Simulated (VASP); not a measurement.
# Y in VASP: a series of runs

Runs on Y. Level: PBE. Tasks: single point.

All numbers are computed with VASP 6.6.1; they aren't measurements. Logs are shortened: lines on timing, memory, paths and dates and some standing lists are left out, and cuts for length are marked.

### Step 1. The cell of the first run

The cell holds a sheet with vacuum, 1 atom: a = 3.189 Å, b = 3.189 Å, c = 23.800 Å, α = 90.00°, β = 90.00°, γ = 90.00°.

The cell was generated, and may not be a known phase.

### Step 2. Single point, PBE

The input, INCAR:

```
SYSTEM = Y
  ALGO = Normal
  DIPOL = 0.5 0.5 0.294
  EDIFF = 1E-6
  ENCUT = 400
  GGA = PE
  GGA_COMPAT = .False.
  IDIPOL = 3
  ISIF = 2
  ISMEAR = 0
  LASPH = .True.
  LCHARG = .False.
  LDIPOL = .True.
  LREAL = .False.
  LWAVE = .False.
  NBANDS = 12
  NELM = 120
  NELMDL = -8
  PREC = Accurate
  SIGMA = 0.1
```

The input, KPOINTS:

```
k-points
0
Gamma
  4 4 1
  0 0 0
```

The input, POSCAR:

```
Y
1.0
    3.1890565634      0.0000000000      0.0000000000
    0.0000000000      3.1890565634      0.0000000000
    0.0000000000      0.0000000000     23.8000000000
Y
1
Direct
    0.5000000000      0.5000000000      0.2941176471
```

Potentials or basis: VASP PAW PBE potentials, release 64 (Y_sv).

On the command line:

```
> cat potpaw_PBE.64/Y_sv/POTCAR > POTCAR
> mpirun -np 1 vasp_std > vasp.out
```

OUTCAR:

```text
SYSTEM = Y
   EDIFF = 1E-6
   ENCUT = 400
   GGA = PE
   ISIF = 2
   ISMEAR = 0
   LASPH = .True.
   LREAL = .False.
   NELM = 120
   NELMDL = -8
   PREC = Accurate

 ion  position               nearest neighbor table
   1  0.500  0.500  0.294-

  LATTYP: Found a simple tetragonal cell.
 ALAT       =     3.1890565634
 C/A-ratio  =     7.4630222220

  Lattice vectors:

 A1 = (   3.1890565634,   0.0000000000,   0.0000000000)
 A2 = (   0.0000000000,   3.1890565634,   0.0000000000)
 A3 = (   0.0000000000,   0.0000000000,  23.8000000000)

Analysis of symmetry for initial positions (statically):
=====================================================================
 Subroutine PRICEL returns:
 Original cell was already a primitive cell.

 Routine SETGRP: Setting up the symmetry group for a
 simple tetragonal supercell.

 Subroutine GETGRP returns: Found 16 space group operations
 (whereof  8 operations were pure point group operations)
 out of a pool of 16 trial point group operations.

The static configuration has the point symmetry C_4v.
 The point group associated with its full space group is D_4h.

Analysis of symmetry for dynamics (positions and initial velocities):
=====================================================================
 Subroutine PRICEL returns:
 Original cell was already a primitive cell.

 Routine SETGRP: Setting up the symmetry group for a
 simple tetragonal supercell.

 Subroutine GETGRP returns: Found 16 space group operations
 (whereof  8 operations were pure point group operations)
 out of a pool of 16 trial point group operations.

The dynamic configuration has the point symmetry C_4v.
 The point group associated with its full space group is D_4h.

 Subroutine INISYM returns: Found 16 space group operations
 (whereof  8 operations are pure point group operations),
 and found     1 'primitive' translations

----------------------------------------------------------------------------------------

                                     Primitive cell

  volume of cell :     242.0479

  direct lattice vectors                    reciprocal lattice vectors
     3.189056563  0.000000000  0.000000000     0.313572362  0.000000000  0.000000000
     0.000000000  3.189056563  0.000000000     0.000000000  0.313572362  0.000000000
     0.000000000  0.000000000 23.800000000     0.000000000  0.000000000  0.042016807

  length of vectors
     3.189056563  3.189056563 23.800000000     0.313572362  0.313572362  0.042016807

  position of ions in fractional coordinates (direct lattice)
     0.500000000  0.500000000  0.294117647

  ion indices of the primitive-cell ions
   primitive index   ion index
                 1           1

----------------------------------------------------------------------------------------

 KPOINTS: k-points

Automatic generation of k-mesh.
 Grid dimensions read from file:
 generate k-points for:    4    4    1

 Generating k-lattice:

  Cartesian coordinates                     Fractional coordinates (reciprocal lattice)
     0.078393091  0.000000000  0.000000000     0.250000000  0.000000000  0.000000000
     0.000000000  0.078393091  0.000000000     0.000000000  0.250000000  0.000000000
     0.000000000  0.000000000  0.042016807     0.000000000  0.000000000  1.000000000

  Length of vectors
     0.078393091  0.078393091  0.042016807

  Shift w.r.t. Gamma in fractional coordinates (k-lattice)
     0.000000000  0.000000000  0.000000000

 Subroutine IBZKPT returns following result:
 ===========================================

 Found      6 irreducible k-points:

 Following reciprocal coordinates:
            Coordinates               Weight
  0.000000  0.000000  0.000000      1.000000
  0.250000  0.000000  0.000000      4.000000
  0.500000  0.000000  0.000000      2.000000
  0.250000  0.250000  0.000000      4.000000
  0.500000  0.250000  0.000000      4.000000
  0.500000  0.500000  0.000000      1.000000
   k-points           NKPTS =      6   k-points in BZ     NKDIM =      6   number of bands    NBANDS=     12
   number of dos      NEDOS =    301   number of ions     NIONS =      1
   total plane-waves  NPLWV =  92160
   dimension x,y,z NGX =    24 NGY =   24 NGZ =  160
   dimension x,y,z NGXF=    48 NGYF=   48 NGZF=  320
   ions per type =               1
   NGX,Y,Z   is equivalent  to a cutoff of  12.51, 12.51, 11.18 a.u.
   NGXF,Y,Z  is equivalent  to a cutoff of  25.02, 25.02, 22.35 a.u.
 SYSTEM =  Y
   PREC   = accura    normal or accurate (medium, high low for compatibility)
   ISTART =      0    job   : 0-new  1-cont  2-samecut
   ICHARG =      2    charge: 1-file 2-atom 10-const
   ISPIN  =      1    spin polarized calculation?
   LNONCOLLINEAR =      F non collinear calculations
   LSORBIT =      F    spin-orbit coupling
   LASPH  =      T    aspherical Exc in radial PAW
   ENCUT  =  400.0 eV  29.40 Ry    5.42 a.u.   5.20  5.20 38.81*2*pi/ulx,y,z
   NELM   =    120;   NELMIN=  2; NELMDL= -8     # of ELM steps
   EDIFF  = 0.1E-05   stopping-criterion for ELM
   LREAL  =      F    real-space projection
   EDIFFG = 0.1E-04   stopping-criterion for IOM
   NSW    =      0    number of steps for IOM
   IBRION =     -1    ionic relax: 0-MD 1-quasi-New 2-CG
   NFREE  =      0    steps in history (QN), initial steepest desc. (CG)
   ISIF   =      2    stress and relaxation
   ISYM   =      2    0-nonsym 1-usesym 2-fastsym
   POTIM  = 0.5000    time-step for ionic-motion
   TEBEG  =    0.0;   TEEND  =   0.0 temperature during run
   PSTRESS=    0.0 pullay stress
   NELECT =      11.0000    total number of electrons
   NUPDOWN=      -1.0000    fix difference up-down
   EMIN   =  10.00;   EMAX   =-10.00  energy-range for DOS
   EFERMI =   0.00;   METHOD = LEGACY
   ISMEAR =     0;   SIGMA  =   0.10  broadening in eV -4-tet -1-fermi 0-gaus
   EFERMI_NEDOS =   21; number of points for ismear=-14 and -15
   IALGO  =     38    algorithm
   IMIX   =      4    mixing-type and parameters
     AMIX     =   0.40;   BMIX     =  1.00
     AMIX_MAG =   1.60;   BMIX_MAG =  1.00
  volume/ion in A,a.u.               =     242.05      1633.42
  Fermi-wavevector in a.u.,A,eV,Ry     =   0.584214  1.104004  4.643749  0.341306
  Thomas-Fermi vector in A             =   1.629821
   LORBIT       =      0    0 simple, 1 ext, 2 COOP (PROOUT), +10 PAW based schemes
   GGA     = PE    functional components
   LHFCALC =     F    Hartree Fock is set to
   AEXX    =    0.0000 exact exchange contribution
   IVDW    =     0    specifies the selected vdW correction
   LEPSILON=     F    determine dielectric tensor
   LRPA    =     F    only Hartree local field effects (RPA)
 non-spin polarized calculation
 Gauss-broadening in eV      SIGMA  =   0.10
  energy-cutoff  :      400.00
  volume of cell :      242.05
 maximum number of plane-waves:      4424
 NGX is ok and might be reduce to    24
   NGX = 11   NGY = 11   NGZ = 77

 dipolmoment           0.000000      0.000000     -0.000000 electrons x Angstroem

 number of electron      11.0000002 magnetization

 dipolmoment           0.000000      0.000000      0.000000 electrons x Angstroem

 Free energy of the ion-electron system (eV)
  ---------------------------------------------------
  ext. energy  EPLUGINS =         0.00000000
  ---------------------------------------------------
  free energy    TOTEN  =        -4.68917700 eV

  energy without entropy =       -4.66084641  energy(sigma->0) =       -4.67501170

 E-fermi :  -2.3885     XC(G=0):  -2.0027

 val. band max:       -2.4028693995   @ k =   0.5000   0.2500   0.0000
 cond. band min:      -2.2715557485   @ k =   0.0000   0.0000   0.0000
 fundamental gap:      0.1313136511
 Fermi energy:        -2.3885398494

 k-point     1 :       0.0000    0.0000    0.0000
  band No.  band energies     occupation
      1     -45.7041      2.00000
      2     -25.8645      2.00000
      3     -25.1809      2.00000
      4     -25.1809      2.00000
      5      -5.8018      2.00000
      6      -2.9246      2.00000
      7      -2.2716      0.09805
      8      -2.2381      0.03334
      9       0.7203      0.00000
     10       0.9199      0.00000
     11       1.2698      0.00000
     12       1.3739      0.00000

 k-point     2 :       0.2500    0.0000    0.0000
  band No.  band energies     occupation
      1     -45.6623      2.00000
      2     -25.8162      2.00000
      3     -25.6059      2.00000
      4     -25.1437      2.00000
      5      -4.6051      2.00000
      6      -2.4161      1.30358
      7      -2.1406      0.00046
      8      -1.3396      0.00000
      9       0.5134      0.00000
     10       1.5719      0.00000
     11       1.5795      0.00000
     12       1.5945      0.00000

 k-point     3 :       0.5000    0.0000    0.0000
  band No.  band energies     occupation
      1     -45.6200      2.00000
      2     -26.0025      2.00000
      3     -25.7671      2.00000
      4     -25.1062      2.00000
      5      -3.1082      2.00000
      6      -2.9423      2.00000
      7      -1.2130      0.00000
      8      -0.8216      0.00000
      9       0.5521      0.00000
     10       1.4918      0.00000
     11       1.8352      0.00000
     12       3.6791      0.00000

 k-point     4 :       0.2500    0.2500    0.0000
  band No.  band energies     occupation
      1     -45.6212      2.00000
      2     -25.7697      2.00000
      3     -25.5700      2.00000
      4     -25.5452      2.00000
      5      -3.5370      2.00000
      6      -2.1750      0.00253
      7      -1.0270      0.00000
      8      -0.9089      0.00000
      9      -0.4427      0.00000
     10       0.2297      0.00000
     11       1.6947      0.00000
     12       2.4367      0.00000

 k-point     5 :       0.5000    0.2500    0.0000
  band No.  band energies     occupation
      1     -45.5796      2.00000
      2     -25.9448      2.00000
      3     -25.7227      2.00000
      4     -25.5086      2.00000
      5      -2.9095      2.00000
      6      -2.4029      1.16059
      7      -1.0397      0.00000
      8      -0.6114      0.00000
      9      -0.1546      0.00000
     10       1.6151      0.00000
     11       3.4686      0.00000
     12       4.2939      0.00000

 k-point     6 :       0.5000    0.5000    0.0000
  band No.  band energies     occupation
      1     -45.5387      2.00000
      2     -25.8862      2.00000
      3     -25.8862      2.00000
      4     -25.6776      2.00000
      5      -3.9715      2.00000
      6      -1.6778      0.00000
      7      -1.6778      0.00000
      8       0.3923      0.00000
      9       2.7533      0.00000
     10       2.7533      0.00000
     11       4.2291      0.00000
     12       4.6488      0.00000

------------------------ aborting loop because EDIFF is reached ----------------------------------------

 vacuum level on the upper side and lower side of the slab       (xc-potential included)        -0.007        -0.007

  FORCE on cell =-STRESS in cart. coord.  units (eV):
  Direction    XX          YY          ZZ          XY          YZ          ZX
  --------------------------------------------------------------------------------------
  -------------------------------------------------------------------------------------
  Total       -0.0741423     -0.0741423     -0.0053555      0.0000000      0.0000000      0.0000000
  in kB       -0.4907671     -0.4907671     -0.0354494      0.0000000      0.0000000      0.0000000
  external PRESSURE =      -0.3389945 kB  Pullay stress =       0.0000000 kB

 VOLUME and BASIS-vectors are now :
 -----------------------------------------------------------------------------
  energy-cutoff  :      400.00
  volume of cell :      242.05
      direct lattice vectors                 reciprocal lattice vectors
     3.189056563  0.000000000  0.000000000     0.313572362  0.000000000  0.000000000
     0.000000000  3.189056563  0.000000000     0.000000000  0.313572362  0.000000000
     0.000000000  0.000000000 23.800000000     0.000000000  0.000000000  0.042016807

 POSITION                                       TOTAL-FORCE (eV/Angst)
 -----------------------------------------------------------------------------------
      1.59453      1.59453      7.00000         0.000000      0.000000     -0.000000
 -----------------------------------------------------------------------------------
    total drift:                                0.000000     -0.000000      0.000005

  FREE ENERGIE OF THE ION-ELECTRON SYSTEM (eV)
  ---------------------------------------------------
  free  energy   TOTEN  =        -4.6891770010 eV

  energy  without entropy=       -4.6608464053  energy(sigma->0) =       -4.67501170

 vacuum level on the upper side and lower side of the slab         0.948         0.948
```

Wall time 28 s (1 thread of Intel Xeon 8481C, shared host); peak memory 0.27 GiB.

What came out:

* Free energy: -4.6892 eV
* Band gap on the k mesh: zero (an odd number of electrons rules out a gap without spin polarisation)

Levels at points of the mesh, in eV from the Fermi level:
```tsv
k point	band 3	band 4	band 5	band 6	band 7	band 8	band 9	band 10
(0.00, 0.00, 0.00)	-22.79	-22.79	-3.41	-0.54	0.12	0.15	3.11	3.31
(0.50, 0.00, 0.00)	-23.38	-22.72	-0.72	-0.55	1.18	1.57	2.94	3.88
(0.50, 0.50, 0.00)	-23.50	-23.29	-1.58	0.71	0.71	2.78	5.14	5.14
```

Caveat: the k points lie up to 0.49 Å⁻¹ apart, too coarse for converged energies and pressures of a metal.

### Step 3. Single point, PBE

This run uses another cell than the first one.

The input, INCAR:

```
  ALGO = Normal
  DIPOL = 0.5 0.5 0.500
  EDIFF = 1E-6
  ENCUT = 400
  GGA = PE
  GGA_COMPAT = F
  IDIPOL = 3
  ISIF = 2
  ISMEAR = 0
  LASPH = T
  LCHARG = F
  LDIPOL = T
  LREAL = F
  LWAVE = F
  NBANDS = 12
  NELM = 120
  NELMDL = -8
  PREC = Accurate
  SIGMA = 0.1
```

The input, KPOINTS:

```
k-points
0
Gamma
  4 4 1
```

The input, POSCAR:

```
Y
1.0
    4.3367459000      0.0000000000      0.0000000000
    0.0000000000      4.3367459000      0.0000000000
    0.0000000000      0.0000000000     14.0000000000
Y
1
Direct
    0.5000000000      0.5000000000      0.5000000000
```

Potentials or basis: VASP PAW PBE potentials, release 64 (Y_sv).

On the command line:

```
> cat potpaw_PBE.64/Y_sv/POTCAR > POTCAR
> mpirun -np 1 vasp_std > vasp.out
```

Run time: 30 s. Hardware: 1 thread of Intel Xeon (Emerald Rapids), shared host; peak memory 0.25 GiB.

It converged, with:

| Item | Value |
| --- | --- |
| Free energy | -3.4262 eV |
| Band gap on the k mesh | zero (an odd number of electrons rules out a gap without spin polarisation) |

Levels at points of the mesh, in eV from the Fermi level:
| k point | band 1 | band 2 | band 3 | band 4 | band 5 | band 6 | band 7 | band 8 | band 9 | band 10 |
| --- | --- | --- | --- | --- | --- | --- | --- | --- | --- | --- |
| (0.00, 0.00, 0.00) | -45.01 | -25.14 | -24.74 | -24.74 | -2.60 | -0.16 | 0.12 | 0.43 | 1.10 | 1.10 |
| (0.50, 0.00, 0.00) | -45.01 | -25.14 | -24.77 | -24.74 | -1.15 | -0.06 | 0.16 | 0.37 | 1.09 | 1.20 |
| (0.50, 0.50, 0.00) | -45.01 | -25.13 | -24.77 | -24.77 | -0.30 | 0.26 | 0.26 | 0.43 | 1.71 | 1.71 |

Caveat: the k points lie up to 0.36 Å⁻¹ apart, too coarse for converged energies and pressures of a metal.

### Step 4. Single point, PBE

The input, INCAR:

```
SYSTEM = Y
ALGO = Normal
DIPOL = 0.5 0.5 0.294
EDIFF = 1E-6
ENCUT = 400
GGA = PE
GGA_COMPAT = .False.
IDIPOL = 3
ISIF = 2
ISMEAR = 0
LASPH = .True.
LCHARG = .True.
LDIPOL = .True.
LELF = .True.
LREAL = .False.
LVACPOTAV = .True.
LVHAR = .True.
LWAVE = .False.
NBANDS = 12
NELM = 120
NELMDL = -8
PREC = Accurate
SIGMA = 0.1
```

The input, KPOINTS:

```
k-points
0
Gamma
  6 6 1
  0 0 0
```

The input, POSCAR:

```
Y
1.0
    3.1890565634      0.0000000000      0.0000000000
    0.0000000000      3.1890565634      0.0000000000
    0.0000000000      0.0000000000     23.8000000000
Y
1
Direct
    0.5000000000      0.5000000000      0.2941176471
```

On the command line:

```
> cat potpaw_PBE.64/Y_sv/POTCAR > POTCAR
> mpirun -np 1 vasp_std > vasp.out
```

Run time: 44 s. Hardware: 1 thread of Intel Xeon 8481C, shared host; peak memory 0.28 GiB.

It converged, with:

```
Free energy            : -4.6620 eV
Band gap on the k mesh : zero (an odd number of electrons rules out a gap without spin polarisation)
```

Levels at points of the mesh, in eV from the Fermi level:
| k point | band 1 | band 2 | band 3 | band 4 | band 5 | band 6 | band 7 | band 8 | band 9 | band 10 |
| --- | --- | --- | --- | --- | --- | --- | --- | --- | --- | --- |
| (0.00, 0.00, 0.00) | -43.26 | -23.41 | -22.75 | -22.75 | -3.47 | -0.56 | 0.12 | 0.13 | 3.07 | 3.27 |
| (0.50, 0.00, 0.00) | -43.18 | -23.58 | -23.31 | -22.68 | -0.75 | -0.57 | 1.11 | 1.59 | 2.93 | 3.87 |
| (0.50, 0.50, 0.00) | -43.09 | -23.46 | -23.46 | -23.22 | -1.63 | 0.71 | 0.71 | 2.82 | 5.11 | 5.11 |

### Step 5. The runs side by side

```csv
cell,k mesh,gap on the mesh (eV)
"a = 3.189, b = 3.189, c = 23.800 Å, 1 atom",4 × 4 × 1,none
"a = 4.337, b = 4.337, c = 14.000 Å, 1 atom",4 × 4 × 1,none
"a = 3.189, b = 3.189, c = 23.800 Å, 1 atom",6 × 6 × 1,none
```

Alike in all rows: task single point; level PBE; potentials or basis VASP PAW PBE potentials, release 64 (Y_sv); no spin polarisation; cutoff (eV) 400; smearing gaussian 0.1 eV.

Caveats: some runs use coarse meshes.

Absolute energies hang on the potentials; compare differences alone.

The gap in the log of VASP goes by the Fermi energy; the results here count the filled bands.